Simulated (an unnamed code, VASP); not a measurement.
## Two plane-wave programs on VN2

The input INCAR:

```
PREC = Accurate
ENCUT = 520
EDIFF = 1E-7
ISMEAR = 0
SIGMA = 0.15
LREAL = F
LASPH = T
NELM = 100
ALGO = Normal
ISIF = 2
LWAVE = F
LCHARG = F
GGA = PS
NBANDS = 32
```

KPOINTS

```
regular mesh
0
Gamma
  18 18 18
```

Contents of POSCAR:

```
VN2
1.0
   -2.2489116819      2.2489116819      2.2031660740
    2.2489116819     -2.2489116819      2.2031660740
    2.2489116819      2.2489116819     -2.2031660740
V N
2 4
Direct
    0.2500000000      0.2500000000      0.0000000000
    0.7500000000      0.7500000000      0.0000000000
    0.1142608421      0.6142608421      0.7285216842
    0.6142608421      0.8857391579      0.5000000000
    0.8857391579      0.3857391579      0.2714783158
    0.3857391579      0.1142608421      0.5000000000
```

Input for the unnamed code:

```yaml
crystal:
  lattice:
    - [-2.2489116819, 2.2489116819, 2.203166074]
    - [2.2489116819, -2.2489116819, 2.203166074]
    - [2.2489116819, 2.2489116819, -2.203166074]
  atoms:
    - { symbol: V, position: [0.25, 0.25, 0.0] }
    - { symbol: V, position: [0.75, 0.75, 0.0] }
    - { symbol: "N", position: [0.1142608421, 0.6142608421, 0.7285216842] }
    - { symbol: "N", position: [0.6142608421, 0.8857391579, 0.5] }
    - { symbol: "N", position: [0.8857391579, 0.3857391579, 0.2714783158] }
    - { symbol: "N", position: [0.3857391579, 0.1142608421, 0.5] }
basis:
  ecutwfc: 420
kpoints:
  mp_grid: { grid: [18, 18, 18] }
hamiltonian:
  xc: pbesol
scf:
  occupations: { method: gaussian, width: 0.15 }
output:
  forces: true
  stress: true
  eigenvalues: true
```

Alike in both runs: task single point; functional PBEsol; k mesh 18 × 18 × 18; occupations gaussian, width 0.15 eV; no spin polarisation.

|  | VASP | unnamed code |
| --- | --- | --- |
| version | VASP 6.6.1 | unnamed code |
| potentials or method | VASP PAW PBE potentials, release 64 (V_sv, N) | scalar-relativistic, plane waves, PAW |
| plane-wave cutoff (eV) | 520 | 420 |
| valence electrons in the cell | 46 | 46 |

|  | VASP | unnamed code | unnamed code less VASP |
| --- | --- | --- | --- |
| gap on the k mesh at the Fermi level (eV) | none | none | - |
| pressure (GPa) | 1.1 | 0.1 | -0.98 |
| traceless stress, the component that is largest in VASP (GPa) | 80.78 | 80.77 | -0.018 |
| rms of the force components (eV/Å) | 0.218 | 0.243 | +0.0255 |

VASP's potentials were made for PBE, not for PBEsol. Atom by atom the forces differ by 0.025 eV/Å (rms over components). A gap of «none» marks a metal or a gap that the smearing closes.

Run times:

|  | unnamed code | VASP |
| --- | --- | --- |
| wall time | 14 s | not given |
| run on | 1 thread | 1 core |
| processor | Intel Xeon 6975P-C (Granite Rapids) | Intel Xeon 6975P-C (Granite Rapids) |
| launch command | `dft run input.yaml --threads 1 --pin off --max-ram 2560MiB --backend cpu --events-out ev --progress --plain --runs-dir out` | `mpirun -np 1 vasp_std > vasp.out` |

Each time is that of a single run on a shared host, so it is rough. A run may also have computed things that aren't shown. The unnamed code was a development build.
